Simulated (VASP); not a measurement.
# TiO2 (P3_121) in VASP: relaxation of cell and atoms with PBE

Aim: the relaxation of cell and atoms of TiO2 with PBE.

All numbers are computed with VASP 6.6.1; they aren't measurements. Logs are shortened: lines on timing, memory, paths and dates and some standing lists are left out, and cuts for length are marked.

## (1) The cell of the first run

It takes space group P3_121 (No. 152, trigonal). Conventional cell: a = 5.572 Å, b = 5.572 Å, c = 6.157 Å, α = 90.00°, β = 90.00°, γ = 120.00°. Within 2.4 Å of Ti (site symmetry 2) lie 4 O at 1.83 Å. O (site symmetry 1) has 2 Ti at 1.83 Å within 2.4 Å.

## (2) Relaxation of cell and atoms, PBE

INCAR reads:

```
SYSTEM = TiO2
ALGO     = Normal         ! electronic algorithm
EDIFF    = 1E-7           ! SCF threshold, eV
EDIFFG   = -0.005         ! ionic threshold
ENCUT    = 600            ! plane-wave cutoff, eV
GGA      = PE             ! functional
IBRION   = 2              ! ionic algorithm
ISIF     = 3              ! what is computed and relaxed
ISMEAR   = -1             ! smearing method
KPAR     = 4            
LASPH    = .True.         ! aspherical terms in the spheres
LCHARG   = .False.        ! write CHGCAR
LREAL    = .False.        ! projectors in reciprocal space
LWAVE    = .False.        ! write WAVECAR
NELM     = 60             ! most SCF steps
NSW      = 80             ! ionic steps
PREC     = Accurate       ! precision mode
SIGMA    = 0.02           ! smearing width, eV
```

KPOINTS reads:

```
k-points
0
Gamma
  6 6 4
  0 0 0
```

POSCAR reads:

```
TiO2
1.0
    5.5717843800      0.0000000000      0.0000000000
   -2.7858921900      4.8253068200      0.0000000000
    0.0000000000      0.0000000000      6.1571204700
Ti O
3 6
Direct
    0.5310885900      0.5310885900      0.0000000000
    0.0000000000      0.4689114100      0.6666666700
    0.4689114100      0.0000000000      0.3333333300
    0.2692231100      0.4133942900      0.7848909800
    0.5866057100      0.8558288200      0.1182243100
    0.1441711800      0.7307768900      0.4515576500
    0.4133942900      0.2692231100      0.2151090200
    0.7307768900      0.1441711800      0.5484423500
    0.8558288200      0.5866057100      0.8817756900
```

Potentials or basis: VASP PAW PBE potentials, release 64 (Ti_sv, O).

Launch:

```sh
$ cat potpaw_PBE.64/Ti_sv/POTCAR potpaw_PBE.64/O/POTCAR > POTCAR
$ mpirun -np 4 vasp_std > vasp.out
```

OUTCAR:

```text
SYSTEM = TiO2
   EDIFF = 1E-7
   EDIFFG = -0.005
   ENCUT = 600
   GGA = PE
   IBRION = 2
   ISIF = 3
   ISMEAR = -1
   LASPH = .True.
   LREAL = .False.
   NELM = 60
   NSW = 80
   PREC = Accurate

 ion  position               nearest neighbor table
   1  0.531  0.531  0.000-   9 1.83   5 1.83   4 1.83   7 1.83
   2  0.000  0.469  0.667-   4 1.83   8 1.83   9 1.83   6 1.83
   3  0.469  0.000  0.333-   7 1.83   6 1.83   5 1.83   8 1.83
   4  0.269  0.413  0.785-   2 1.83   1 1.83
   5  0.587  0.856  0.118-   1 1.83   3 1.83
   6  0.144  0.731  0.452-   3 1.83   2 1.83
   7  0.413  0.269  0.215-   3 1.83   1 1.83
   8  0.731  0.144  0.548-   2 1.83   3 1.83
   9  0.856  0.587  0.882-   1 1.83   2 1.83

  LATTYP: Found a hexagonal cell.
 ALAT       =     5.5717843800
 C/A-ratio  =     1.1050536148

  Lattice vectors:

 A1 = (   5.5717843800,   0.0000000000,   0.0000000000)
 A2 = (  -2.7858921900,   4.8253068200,   0.0000000000)
 A3 = (   0.0000000000,   0.0000000000,   6.1571204700)

Analysis of symmetry for initial positions (statically):
=====================================================================
 Subroutine PRICEL returns:
 Original cell was already a primitive cell.

 Routine SETGRP: Setting up the symmetry group for a
 hexagonal supercell.

 Subroutine GETGRP returns: Found  6 space group operations
 (whereof  2 operations were pure point group operations)
 out of a pool of 24 trial point group operations.

The static configuration has the point symmetry C_2 .
 The point group associated with its full space group is D_3 .

Analysis of symmetry for dynamics (positions and initial velocities):
=====================================================================
 Subroutine PRICEL returns:
 Original cell was already a primitive cell.

 Routine SETGRP: Setting up the symmetry group for a
 hexagonal supercell.

 Subroutine GETGRP returns: Found  6 space group operations
 (whereof  2 operations were pure point group operations)
 out of a pool of 24 trial point group operations.

The dynamic configuration has the point symmetry C_2 .
 The point group associated with its full space group is D_3 .

 Subroutine INISYM returns: Found  6 space group operations
 (whereof  2 operations are pure point group operations),
 and found     1 'primitive' translations

----------------------------------------------------------------------------------------

                                     Primitive cell

  volume of cell :     165.5377

  direct lattice vectors                    reciprocal lattice vectors
     5.571784380  0.000000000  0.000000000     0.179475718  0.103620354  0.000000000
    -2.785892190  4.825306820  0.000000000     0.000000000  0.207240708  0.000000000
     0.000000000  0.000000000  6.157120470     0.000000000  0.000000000  0.162413584

  length of vectors
     5.571784380  5.571784382  6.157120470     0.207240708  0.207240708  0.162413584

  position of ions in fractional coordinates (direct lattice)
     0.531088590  0.531088590  0.000000000
     0.000000000  0.468911410  0.666666670
     0.468911410  0.000000000  0.333333330
     0.269223110  0.413394290  0.784890980
     0.586605710  0.855828820  0.118224310
     0.144171180  0.730776890  0.451557650
     0.413394290  0.269223110  0.215109020
     0.730776890  0.144171180  0.548442350
     0.855828820  0.586605710  0.881775690

  ion indices of the primitive-cell ions
   primitive index   ion index
                 1           1
                 2           2
                 3           3
                 4           4
                 5           5
                 6           6
                 7           7
                 8           8
                 9           9

----------------------------------------------------------------------------------------

 KPOINTS: k-points

Automatic generation of k-mesh.
 Grid dimensions read from file:
 generate k-points for:    6    6    4

 Generating k-lattice:

  Cartesian coordinates                     Fractional coordinates (reciprocal lattice)
     0.029912620  0.017270059  0.000000000     0.166666667  0.000000000  0.000000000
     0.000000000  0.034540118  0.000000000     0.000000000  0.166666667  0.000000000
     0.000000000  0.000000000  0.040603396     0.000000000  0.000000000  0.250000000

  Length of vectors
     0.034540118  0.034540118  0.040603396

  Shift w.r.t. Gamma in fractional coordinates (k-lattice)
     0.000000000  0.000000000  0.000000000

 Subroutine IBZKPT returns following result:
 ===========================================

 Found     24 irreducible k-points:

 Following reciprocal coordinates:
            Coordinates               Weight
  0.000000  0.000000  0.000000      1.000000
  0.166667  0.000000  0.000000      6.000000
  0.333333  0.000000  0.000000      6.000000
  0.500000  0.000000  0.000000      3.000000
  0.166667  0.166667  0.000000      6.000000
  0.333333  0.166667  0.000000     12.000000
[... 16 lines left out ...]
  0.333333  0.166667  0.500000     12.000000
  0.333333  0.333333  0.500000      2.000000
   k-points           NKPTS =     24   k-points in BZ     NKDIM =     24   number of bands    NBANDS=     43
   number of dos      NEDOS =    301   number of ions     NIONS =      9
   total plane-waves  NPLWV = 115200
   dimension x,y,z NGX =    48 NGY =   48 NGZ =   50
   dimension x,y,z NGXF=    96 NGYF=   96 NGZF=  100
   ions per type =               3   6
   NGX,Y,Z   is equivalent  to a cutoff of  14.32, 14.32, 13.50 a.u.
   NGXF,Y,Z  is equivalent  to a cutoff of  28.64, 28.64, 27.00 a.u.
 SYSTEM =  TiO2
   PREC   = accura    normal or accurate (medium, high low for compatibility)
   ISTART =      0    job   : 0-new  1-cont  2-samecut
   ICHARG =      2    charge: 1-file 2-atom 10-const
   ISPIN  =      1    spin polarized calculation?
   LNONCOLLINEAR =      F non collinear calculations
   LSORBIT =      F    spin-orbit coupling
   LASPH  =      T    aspherical Exc in radial PAW
   ENCUT  =  600.0 eV  44.10 Ry    6.64 a.u.  11.13 11.13 12.30*2*pi/ulx,y,z
   NELM   =     60;   NELMIN=  2; NELMDL= -5     # of ELM steps
   EDIFF  = 0.1E-06   stopping-criterion for ELM
   LREAL  =      F    real-space projection
   EDIFFG = -.5E-02   stopping-criterion for IOM
   NSW    =     80    number of steps for IOM
   IBRION =      2    ionic relax: 0-MD 1-quasi-New 2-CG
   NFREE  =      1    steps in history (QN), initial steepest desc. (CG)
   ISIF   =      3    stress and relaxation
   ISYM   =      2    0-nonsym 1-usesym 2-fastsym
   POTIM  = 0.5000    time-step for ionic-motion
   TEBEG  =    0.0;   TEEND  =   0.0 temperature during run
   PSTRESS=    0.0 pullay stress
   NELECT =      72.0000    total number of electrons
   NUPDOWN=      -1.0000    fix difference up-down
   EMIN   =  10.00;   EMAX   =-10.00  energy-range for DOS
   EFERMI =   0.00;   METHOD = LEGACY
   ISMEAR =    -1;   SIGMA  =   0.02  broadening in eV -4-tet -1-fermi 0-gaus
   EFERMI_NEDOS =   21; number of points for ismear=-14 and -15
   IALGO  =     38    algorithm
   IMIX   =      4    mixing-type and parameters
     AMIX     =   0.40;   BMIX     =  1.00
     AMIX_MAG =   1.60;   BMIX_MAG =  1.00
  volume/ion in A,a.u.               =      18.39       124.12
  Fermi-wavevector in a.u.,A,eV,Ry     =   1.240376  2.343971 20.933008  1.538533
  Thomas-Fermi vector in A             =   2.374819
   LORBIT       =      0    0 simple, 1 ext, 2 COOP (PROOUT), +10 PAW based schemes
   GGA     = PE    functional components
   LHFCALC =     F    Hartree Fock is set to
   AEXX    =    0.0000 exact exchange contribution
   IVDW    =     0    specifies the selected vdW correction
   LEPSILON=     F    determine dielectric tensor
   LRPA    =     F    only Hartree local field effects (RPA)
 conjugate gradient relaxation of ions
 non-spin polarized calculation
  energy-cutoff  :      600.00
  volume of cell :      165.54
 maximum number of plane-waves:      5553
 NGX is ok and might be reduce to    48

--------------------------------------- Ionic step        1  -------------------------------------------

 number of electron      71.9999998 magnetization

 Free energy of the ion-electron system (eV)
  ---------------------------------------------------
  ext. energy  EPLUGINS =         0.00000000
  ---------------------------------------------------
  free energy    TOTEN  =       -80.39591375 eV

  energy without entropy =      -80.39591375  energy(sigma->0) =      -80.39591375

------------------------ aborting loop because EDIFF is reached ----------------------------------------

  FORCE on cell =-STRESS in cart. coord.  units (eV):
  Direction    XX          YY          ZZ          XY          YZ          ZX
  --------------------------------------------------------------------------------------
  -------------------------------------------------------------------------------------
  Total       -0.9656390     -0.9656390     -1.3419908      0.0000000      0.0000000      0.0000000
  in kB       -9.3460582     -9.3460582    -12.9886270      0.0000000      0.0000000      0.0000000
  external PRESSURE =     -10.5602478 kB  Pullay stress =       0.0000000 kB
[... 110 lines left out ...]
  FREE ENERGIE OF THE ION-ELECTRON SYSTEM (eV)
  ---------------------------------------------------
  free  energy   TOTEN  =       -80.4059989101 eV

  energy  without entropy=      -80.4059989101  energy(sigma->0) =      -80.40599891

[... ionic steps 4 to 65 ...]

--------------------------------------- Ionic step       66  -------------------------------------------

 number of electron      72.0000006 magnetization

------------------------ aborting loop because EDIFF is reached ----------------------------------------

  FORCE on cell =-STRESS in cart. coord.  units (eV):
  Direction    XX          YY          ZZ          XY          YZ          ZX
  --------------------------------------------------------------------------------------
  -------------------------------------------------------------------------------------
  Total        0.0064131      0.0064131      0.0254589     -0.0000000      0.0000000     -0.0000000
  in kB        0.0566515      0.0566515      0.2248979     -0.0000000      0.0000000     -0.0000000
  external PRESSURE =       0.1127337 kB  Pullay stress =       0.0000000 kB
[... 71 lines left out ...]
  energy  without entropy=      -80.4601762146  energy(sigma->0) =      -80.46017621

--------------------------------------- Ionic step       68  -------------------------------------------

 number of electron      72.0000006 magnetization

 Free energy of the ion-electron system (eV)
  ---------------------------------------------------
  ext. energy  EPLUGINS =         0.00000000
  ---------------------------------------------------
  free energy    TOTEN  =       -80.46019108 eV

  energy without entropy =      -80.46019108  energy(sigma->0) =      -80.46019108

 E-fermi :  -1.0055     XC(G=0):  -7.5124

 val. band max:       -1.5228151332   @ k =   0.0000   0.0000   0.5000
 cond. band min:       1.8071165412   @ k =   0.0000   0.0000   0.0000
 fundamental gap:      3.3299316745
 Fermi energy:        -1.0054760524

 k-point     1 :       0.0000    0.0000    0.0000
  band No.  band energies     occupation
      1     -56.9719      2.00000
      2     -56.9634      2.00000
      3     -56.9634      2.00000
      4     -33.3846      2.00000
      5     -33.3654      2.00000
      6     -33.3654      2.00000
[... 1129 lines left out ...]
  FREE ENERGIE OF THE ION-ELECTRON SYSTEM (eV)
  ---------------------------------------------------
  free  energy   TOTEN  =       -80.4601910756 eV

  energy  without entropy=      -80.4601910756  energy(sigma->0) =      -80.46019108

 reached required accuracy - stopping structural energy minimisation
```

Run time: 24 min. Hardware: 4 MPI ranks of AMD EPYC 9R45 (Zen 5), shared host; peak memory 0.44 GiB.

Results:

| Quantity | Value |
| --- | --- |
| Free energy | -80.4602 eV |
| Relaxed volume | 20.15 Å³/atom |
| Relaxed cell | a = 5.755 Å, b = 5.755 Å, c = 6.323 Å, α = 90.00°, β = 90.00°, γ = 120.00° |
| Space group after relaxing (to 0.1 Å) | P6_422 (No. 181) |
| Energy gained by relaxing | 7.1 meV/atom |
| Ionic steps | 68 |
| Pressure after relaxing | 0.0 GPa |
| Largest force after relaxing | 0.004 eV/Å |
| Band gap on the k mesh | 3.33 eV (least direct gap 3.40 eV) |

Forces on the atoms (eV/Å):
```
Ti   0.002  0.004  0.000
Ti   0.002 -0.004  0.000
Ti  -0.004  0.000  0.000
O   -0.002  0.001 -0.001
O    0.001 -0.002 -0.001
O    0.002  0.002 -0.001
O    0.002 -0.002  0.001
O    0.001  0.002  0.001
O   -0.002 -0.001  0.001
```

Step by step:
```
step  energy change (eV)  largest force (eV/Å)  pressure (GPa)  volume (Å³)
   1              0.0000                0.2341           -1.06       165.54
   3             -0.0101                0.1013            0.42       163.95
   5             -0.0251                0.0392            0.06       166.18
   7             -0.0266                0.0427            0.15       166.69
   9             -0.0272                0.0643            0.45       166.70
  11             -0.0280                0.0626            0.42       166.90
  13             -0.0309                0.0552            0.27       167.84
  15             -0.0338                0.0433           -0.41       171.58
  17             -0.0359                0.0405           -0.04       170.57
  19             -0.0388                0.0859            0.18       171.35
  21             -0.0473                0.0656           -0.30       174.63
  23             -0.0479                0.1090           -0.44       175.47
  25             -0.0521                0.0982           -0.27       176.53
  27             -0.0552                0.0842           -0.17       178.57
  29             -0.0567                0.0640            0.29       177.74
  31             -0.0589                0.0284            0.03       177.96
  33             -0.0592                0.0102            0.00       177.94
  35             -0.0592                0.0088            0.02       177.92
  37             -0.0593                0.0254            0.00       178.02
  39             -0.0594                0.0113            0.00       178.03
  41             -0.0594                0.0128            0.00       178.06
  43             -0.0597                0.0111            0.01       178.26
  45             -0.0597                0.0152            0.01       178.35
  47             -0.0599                0.0093            0.00       178.47
  49             -0.0598                0.0794           -0.08       179.02
  51             -0.0600                0.0402           -0.03       178.77
  53             -0.0604                0.0375           -0.02       178.96
  55             -0.0614                0.0274           -0.05       179.73
  57             -0.0620                0.0328           -0.12       180.75
  59             -0.0625                0.0287            0.11       180.74
  61             -0.0634                0.0420           -0.18       181.48
  63             -0.0642                0.0075           -0.03       181.43
  65             -0.0642                0.0055            0.00       181.39
  67             -0.0643                0.0065            0.00       181.37
  68             -0.0643                0.0043           -0.02       181.36
```

Final structure:
```cif
data_structure
_symmetry_space_group_name_H-M 'P 1'
_symmetry_Int_Tables_number 1
_cell_length_a 5.7549
_cell_length_b 5.7549
_cell_length_c 6.3232
_cell_angle_alpha 90.000
_cell_angle_beta 90.000
_cell_angle_gamma 120.000
_cell_volume 181.36
loop_
_atom_site_label
_atom_site_type_symbol
_atom_site_fract_x
_atom_site_fract_y
_atom_site_fract_z
_atom_site_occupancy
Ti1 Ti 0.50012 0.50012 0.00000 1
Ti2 Ti 0.00000 0.49988 0.66667 1
Ti3 Ti 0.49988 0.00000 0.33333 1
O1 O 0.21314 0.42567 0.83310 1
O2 O 0.57433 0.78747 0.16643 1
O3 O 0.21253 0.78686 0.49976 1
O4 O 0.42567 0.21314 0.16690 1
O5 O 0.78686 0.21253 0.50024 1
O6 O 0.78747 0.57433 0.83357 1
```

A k mesh can miss the band edges.
